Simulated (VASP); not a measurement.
# ZnS (P6_3mc) in VASP: elastic constants with PBEsol

Aim: the elastic constants of ZnS with PBEsol.

Everything below comes from runs of VASP 6.6.1. Logs are shortened: lines on timing, memory, paths and dates and some standing lists are left out, and cuts for length are marked.

## (1) The cell of the first run

The structure is hexagonal, space group P6_3mc (No. 186). Conventional cell: a = 3.767 Å, b = 3.767 Å, c = 6.182 Å, α = 90.00°, β = 90.00°, γ = 120.00°. Within 3.1 Å of Zn (site symmetry 3m) lie 4 S at 2.31 Å. Within 3.1 Å of S (site symmetry 3m) lie 4 Zn at 2.31 Å.

## (2) Elastic constants, PBEsol

Contents of INCAR:

```
SYSTEM = ZnS
  PREC = Accurate
  ENCUT = 600
  EDIFF = 1E-8
  ISMEAR = 0
  SIGMA = 0.01
  LREAL = .FALSE.
  LASPH = .TRUE.
  NELM = 60
  ALGO = Normal
  ISIF = 3
  LWAVE = .FALSE.
  LCHARG = .FALSE.
  GGA = PS
  NBANDS = 26
  IBRION = 6
  NFREE = 2
  POTIM = 0.015
  NSW = 1
```

Contents of KPOINTS:

```
regular mesh
0
G
  6 6 4
  0 0 0
```

Contents of POSCAR:

```
ZnS
1.0
    3.7666880990      0.0000000000      0.0000000000
   -1.8833440495      3.2620475819      0.0000000000
    0.0000000000      0.0000000000      6.1821422445
Zn S
2 2
Direct
    0.3333333333      0.6666666667      0.0054407922
    0.6666666667      0.3333333333      0.5054407922
    0.3333333333      0.6666666667      0.3795592078
    0.6666666667      0.3333333333      0.8795592078
```

Potentials or basis: VASP PAW PBE potentials, release 64 (Zn, S).

Started as:

```sh
cat potpaw_PBE.64/Zn/POTCAR potpaw_PBE.64/S/POTCAR > POTCAR
mpirun -np 1 vasp_std > vasp.out
```

OUTCAR:

```text
SYSTEM = ZnS
   PREC = Accurate
   ENCUT = 600
   EDIFF = 1E-8
   ISMEAR = 0
   LREAL = .FALSE.
   LASPH = .TRUE.
   NELM = 60
   ISIF = 3
   GGA = PS
   IBRION = 6
   NFREE = 2
   POTIM = 0.015
   NSW = 1

 ion  position               nearest neighbor table
   1  0.333  0.667  0.005-   4 2.31   4 2.31   4 2.31   3 2.31
   2  0.667  0.333  0.505-   3 2.31   3 2.31   3 2.31   4 2.31
   3  0.333  0.667  0.380-   2 2.31   2 2.31   2 2.31   1 2.31
   4  0.667  0.333  0.880-   1 2.31   1 2.31   1 2.31   2 2.31

  LATTYP: Found a hexagonal cell.
 ALAT       =     3.7666880990
 C/A-ratio  =     1.6412673633

  Lattice vectors:

 A1 = (   3.7666880990,   0.0000000000,   0.0000000000)
 A2 = (  -1.8833440495,   3.2620475819,   0.0000000000)
 A3 = (   0.0000000000,   0.0000000000,   6.1821422445)

Analysis of symmetry for initial positions (statically):
=====================================================================
 Subroutine PRICEL returns:
 Original cell was already a primitive cell.

 Routine SETGRP: Setting up the symmetry group for a
 hexagonal supercell.

 Subroutine GETGRP returns: Found 12 space group operations
 (whereof  6 operations were pure point group operations)
 out of a pool of 24 trial point group operations.

The static configuration has the point symmetry C_3v.
 The point group associated with its full space group is C_6v.

Analysis of symmetry for dynamics (positions and initial velocities):
=====================================================================
 Subroutine PRICEL returns:
 Original cell was already a primitive cell.

 Routine SETGRP: Setting up the symmetry group for a
 hexagonal supercell.

 Subroutine GETGRP returns: Found 12 space group operations
 (whereof  6 operations were pure point group operations)
 out of a pool of 24 trial point group operations.

[... 959 lines left out ...]

 Free energy of the ion-electron system (eV)
  ---------------------------------------------------
  ext. energy  EPLUGINS =         0.00000000
  ---------------------------------------------------
  free energy    TOTEN  =       -15.15844247 eV

  energy without entropy =      -15.15844247  energy(sigma->0) =      -15.15844247

 E-fermi :   2.4512     XC(G=0): -10.0220

 val. band max:        2.4022356927   @ k =   0.0000   0.0000   0.0000
 cond. band min:       4.6140935884   @ k =   0.0000   0.0000   0.0000
 fundamental gap:      2.2118578957
 Fermi energy:         2.4511760605

 k-point     1 :       0.0000    0.0000    0.0000
  band No.  band energies     occupation
      1     -11.0594      2.00000
      2     -10.0350      2.00000
      3      -4.1537      2.00000
      4      -4.1259      2.00000
      5      -4.1259      2.00000
      6      -4.0335      2.00000
[... 716 lines left out ...]
  FREE ENERGIE OF THE ION-ELECTRON SYSTEM (eV)
  ---------------------------------------------------
  free  energy   TOTEN  =       -15.1584424749 eV

  energy  without entropy=      -15.1584424749  energy(sigma->0) =      -15.15844247

 INTERNAL STRAIN TENSORS FROM STRAINED CELLS
 ============================================

 INTERNAL STRAIN TENSOR FOR ION    1 for displacements in x,y,z  (eV/Angst):
          X           Y           Z          XY          YZ          ZX
  --------------------------------------------------------------------------------
  x     0.00000     0.00000    -0.00000    -5.43488    -0.00000    -4.13937
  y    -5.45632     5.46911     0.00000     0.00006    -4.13870    -0.00010
  z    -4.06523    -4.07124     7.44135    -0.00165    -0.00077    -0.00013

 INTERNAL STRAIN TENSORS FROM DISPLACED ATOMS
 ============================================

 INTERNAL STRAIN TENSOR FOR ION    1 for displacements in x,y,z  (eV/Angst):
          X           Y           Z          XY          YZ          ZX
  --------------------------------------------------------------------------------
  x    -0.00000    -0.00000     0.00000    -5.43582    -0.00000    -4.13479
  y    -5.43582     5.43582     0.00000     0.00000    -4.13479     0.00000
  z    -4.02785    -4.02785     7.42686     0.00000     0.00000     0.00000

 INTERNAL STRAIN TENSOR FOR ION    4 for displacements in x,y,z  (eV/Angst):
          X           Y           Z          XY          YZ          ZX
  --------------------------------------------------------------------------------
  x     0.00000     0.00000    -0.00000     6.98271    -0.00000     4.13846
  y     6.98271    -6.98271     0.00000     0.00000     4.13847     0.00000
  z     4.05380     4.05380    -7.37258     0.00000     0.00000     0.00000

 Eigenvectors and eigenvalues of the dynamical matrix
 ----------------------------------------------------

   1 f  =   10.311865 THz    64.791362 2PiTHz  343.966808 cm-1    42.646430 meV
             X         Y         Z           dx          dy          dz
     -0.000000  2.174698  0.033636    -0.000000   -0.000000    0.140137
      1.883344  1.087349  3.124707     0.000000   -0.000000   -0.140137
     -0.000000  2.174698  2.346489    -0.000000   -0.000000   -0.693081
      1.883344  1.087349  5.437560     0.000000    0.000000    0.693081
[... 71 lines left out ...]
  12 f/i=    0.018806 THz     0.118159 2PiTHz    0.627288 cm-1     0.077774 meV
             X         Y         Z           dx          dy          dz
     -0.000000  2.174698  0.033636    -0.000000    0.000000    0.580106
      1.883344  1.087349  3.124707    -0.000000    0.000000    0.580106
     -0.000000  2.174698  2.346489    -0.000000    0.000000    0.404323
      1.883344  1.087349  5.437560    -0.000000    0.000000    0.404323

--------------------------------------------------------------------------------------------------------

 ELASTIC MODULI CONTR FROM IONIC RELAXATION (kBar)
 Direction    XX          YY          ZZ          XY          YZ          ZX
 --------------------------------------------------------------------------------
 XX        -375.0101    158.2448    198.4713      0.0000      0.0000     -0.0000
 YY         158.2448   -375.0101    198.4713     -0.0000     -0.0000      0.0000
 ZZ         198.4713    198.4713   -363.4426     -0.0000      0.0000     -0.0000
 XY           0.0000     -0.0000     -0.0000   -266.6274      0.0000     -0.0000
 YZ          -0.0000     -0.0000      0.0000      0.0000   -109.9309      0.0000
 ZX          -0.0000      0.0000     -0.0000     -0.0000      0.0000   -109.9308
 --------------------------------------------------------------------------------

 TOTAL ELASTIC MODULI (kBar)
 Direction    XX          YY          ZZ          XY          YZ          ZX
 --------------------------------------------------------------------------------
 XX        1302.8458    639.9382    501.2010      0.0000      0.0000     -0.0000
 YY         639.9382   1302.8458    501.2010     -0.0000     -0.0000      0.0000
 ZZ         501.2010    501.2010   1550.0937     -0.0000      0.0000     -0.0000
 XY           0.0000     -0.0000     -0.0000    331.4538      0.0000      0.0000
 YZ          -0.0000     -0.0000      0.0000      0.0000    281.4362      0.0000
 ZX          -0.0000      0.0000     -0.0000     -0.0000      0.0000    281.4361
 --------------------------------------------------------------------------------
```

OSZICAR:

```text
N       E                     dE             d eps       ncg     rms          rms(c)
DAV:   1     0.258906052783E+03    0.25891E+03   -0.18560E+04  1092   0.187E+03
[... 281 lines left out ...]
DAV:   3    -0.151584849003E+02    0.10480E-03   -0.86268E-04  1494   0.466E-01    0.116E-01
DAV:   4    -0.151584400061E+02    0.44894E-04   -0.26199E-04  1498   0.217E-01    0.293E-02
DAV:   5    -0.151584426814E+02   -0.26754E-05   -0.76228E-05  1476   0.209E-01    0.225E-02
DAV:   6    -0.151584430885E+02   -0.40702E-06   -0.74591E-06  1474   0.196E-02    0.139E-02
DAV:   7    -0.151584424358E+02    0.65265E-06   -0.27614E-06  1730   0.396E-02    0.474E-03
DAV:   8    -0.151584424753E+02   -0.39505E-07   -0.48668E-07  1498   0.128E-02    0.791E-04
DAV:   9    -0.151584424749E+02    0.45520E-09   -0.23728E-08  1068   0.279E-03
  21 F= -.15158442E+02 E0= -.15158442E+02  d E =-.310406E-14
```

Wall time 44 min (1 thread of Intel Xeon 8259CL, shared host); peak memory 0.4 GiB.

What came out:

```
Voigt bulk modulus                                      : 84 GPa
Highest phonon frequency at Γ, LO-TO splitting left out : 344 cm⁻¹
```

Phonon frequencies in cm⁻¹ (negative: imaginary):
| q point | frequencies |
| --- | --- |
| (0.000, 0.000, 0.000) | -1 0 0 67 67 196 284 288 288 294 294 344 |

Elastic tensor in Voigt notation (GPa, in the Cartesian axes of the cell as first typed):
```
131  65  51   0   0   0
 65 131  51   0   0   0
 51  51 156   0   0   0
  0   0   0  28   0   0
  0   0   0   0  28   0
  0   0   0   0   0  33
```

Clamped-ion elastic tensor (GPa):
```
169  49  31   0   0   0
 49 169  31   0   0   0
 31  31 193   0   0   0
  0   0   0  39   0   0
  0   0   0   0  39   0
  0   0   0   0   0  60
```

Note on the elastic constants: the cell is under a pressure of 1.2 GPa, the mean of the first three numbers on the first "in kB" line of OUTCAR. By the convention of its IBRION = 6 tables, VASP leaves the pressure out of the nine constants of the upper-left block (C11, C12, …, C33). The slopes of stress against strain, which give the moduli and decide stability, include it. So 1.2 GPa was added to those nine, and the others, such as C44, are unchanged. That makes C11 131 GPa in place of 130, and the Voigt bulk modulus 84 GPa in place of 83. The table in the OUTCAR excerpt is as VASP printed it.

Caveat: the cell is under stress, which shifts elastic constants; the PAW data sets were made with another functional, which shifts forces and pressure a little.
